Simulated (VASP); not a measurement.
Input of a VASP 6.6.1 run:

The input INCAR:

```
PREC = Accurate
ENCUT = 520
EDIFF = 1E-6
ISMEAR = 0
SIGMA = 0.1
LREAL = F
LASPH = T
NELM = 80
ALGO = Normal
ISIF = 2
LWAVE = F
LCHARG = F
LDIPOL = T
IDIPOL = 3
DIPOL = 0.5 0.5 0.500
GGA = PE
IVDW = 12
NBANDS = 35
```

Contents of KPOINTS:

```
regular mesh
0
Gamma
  6 4 1
```

The input POSCAR:

```
Te2Mo
1.0
    3.4691406121      0.0000000000      0.0000000000
    0.0000000000      6.3306365335      0.0000000000
    0.0000000000      0.0000000000     34.2184459082
Te Mo
4 2
Direct
    0.2500000000      0.5034753905      0.4399560260
    0.7500000000      0.9931319954      0.4584429891
    0.2500000000      0.8531596106      0.5415570109
    0.7500000000      0.3428162155      0.5600439740
    0.7500000000      0.6043158607      0.4974966877
    0.2500000000      0.2419757453      0.5025033123
```

Potentials or basis: VASP PAW PBE potentials, release 64 (Te, Mo_sv).

Run with:

```sh
$ cat potpaw_PBE.64/Te/POTCAR potpaw_PBE.64/Mo_sv/POTCAR > POTCAR
$ mpirun -np 1 vasp_std > vasp.out
```

Problem. Estimate the band gap on the k mesh.

Solution. Zero (bands 26 and 27 overlap by 0.16 eV).

Problem. Predict the dispersion energy per atom.

Solution. -0.393 eV.

Forces in eV/Å, atoms in the order of the input:
```
Te   0.000  0.040 -0.111
Te   0.000 -0.005 -0.468
Te   0.000  0.005  0.468
Te   0.000 -0.040  0.111
Mo   0.000 -0.138 -0.261
Mo   0.000  0.138  0.261
```

Caveat: the cell differs from its parent crystal (a layer taken out of the bulk); spin-orbit coupling is left out, which moves the levels of the heavy elements.

Timing: the PBE+D3(BJ) single point behind this (6 atoms in its input) needed 11 min of wall time on one MPI rank of AMD EPYC 7R13. The host was shared with other jobs, which can slow a run.
